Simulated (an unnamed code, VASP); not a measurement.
CoO: VASP beside the unnamed code

```
CELL_PARAMETERS angstrom
3.28542 0.00000 0.00000
-1.64271 2.84525 0.00000
0.00000 0.00000 5.29520
ATOMIC_POSITIONS crystal
Co 0.00000 0.00000 0.00058
Co 0.33333 0.66667 0.50058
O 0.00000 0.00000 0.37443
O 0.33333 0.66667 0.87443
```

Alike in both runs: functional PBE; k mesh 12 × 12 × 6; occupations gaussian, width 0.02 eV; collinear spin; Hubbard terms Co d U = 3.32 eV.

The unnamed code relaxed the structure, and its values are those at the end. VASP's run is a single point on that final structure, the one shown.

```csv
,VASP,unnamed code
version,VASP 6.6.1,unnamed code
potentials or method,"VASP PAW PBE potentials, release 64 (Co, O)","scalar-relativistic, plane waves, PAW"
plane-wave cutoff (eV),520,420
valence electrons in the cell,30,46
```

|  | VASP | unnamed code | unnamed code less VASP |
| --- | --- | --- | --- |
| gap on the k mesh at the Fermi level (eV) | 1.20 | 1.12 | -0.082 |
| least direct gap on the mesh (eV) | 1.29 | 1.21 | -0.083 |
| pressure (GPa) | -1.6 | 0.0 | +1.65 |
| rms of the force components (eV/Å) | 0.008 | 0.001 | -0.0072 |
| net moment per atom (μB) | 0.00 | 0.00 | 0.000 |
| size of the moment on the site where the two differ most (μB) | 2.66 | 2.43 | -0.231 |

Site moments also hang on the region over which each program counts them. The programs project onto different local orbitals, so the same U acts differently, and such runs can settle in different states. VASP's potentials hold 30 valence electrons a cell and the unnamed code's 46, so a difference there can come from the potentials and not from the codes.

How long it took:

|  | VASP | unnamed code |
| --- | --- | --- |
| wall time | not given | 77 s |
| run on | 1 core | 1 thread |
| processor | Intel Xeon 8259CL | Intel Xeon 6975P-C (Granite Rapids) |
| launch command | `mpirun -np 1 vasp_std > vasp.out` | `dft run input.yaml --threads 1 --pin off --max-ram 2560MiB --backend cpu --events-out ev --progress --plain --runs-dir out` |

Each run was timed once on a host shared with other jobs, which can slow it. The unnamed code's time covers its whole relaxation, of 3 steps. The unnamed code was a development build. These times show the scale of the cost.
